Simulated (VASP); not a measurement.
A run of VASP 6.6.1 is set up as follows.

Contents of INCAR:

```
SYSTEM = TlHO4
PREC = Accurate
ENCUT = 520
EDIFF = 1E-6
ISMEAR = -1
SIGMA = 0.1
LREAL = .FALSE.
LASPH = .TRUE.
NELM = 100
ALGO = Normal
ISIF = 2
LWAVE = .FALSE.
LCHARG = .FALSE.
GGA = PS
NBANDS = 28
```

KPOINTS

```
Automatic mesh
0
G
  8 8 8
  0 0 0
```

POSCAR

```
TlHO4
1.0
    0.0000000000      3.5407140000      3.5407140000
    3.5407140000      0.0000000000      3.5407140000
    3.5407140000      3.5407140000      0.0000000000
Tl H O
1 1 4
Direct
    0.5000000000      0.5000000000      0.5000000000
    0.0000000000      0.0000000000      0.0000000000
    0.1270000000      0.1270000000      0.1270000000
    0.6190000000      0.1270000000      0.1270000000
    0.1270000000      0.1270000000      0.6190000000
    0.1270000000      0.6190000000      0.1270000000
```

Potentials or basis: VASP PAW PBE potentials, release 64 (Tl_d, H, O).

The run is started by

```sh
$ cat potpaw_PBE.64/Tl_d/POTCAR potpaw_PBE.64/H/POTCAR potpaw_PBE.64/O/POTCAR > POTCAR
$ mpirun -np 1 vasp_std > vasp.out
```

What does it give for the pressure?

-15.8 GPa.

Predict the largest force.

0.261 eV/Å.

Forces on the atoms (eV/Å):
```
Tl   0.000  0.000  0.000
H    0.000  0.000  0.000
O   -0.151 -0.151 -0.151
O   -0.151  0.151  0.151
O    0.151  0.151 -0.151
O    0.151 -0.151  0.151
```

Caveat: the cell stands under tension; the PAW data sets were made with another functional, which shifts forces and pressure a little.

Cost: a run of the PBEsol single point behind this (6 atoms in its input) took 64 s on one MPI rank of Intel Xeon Platinum 8259CL (Skylake/Cascade Lake). The host was shared, so the time is rough.
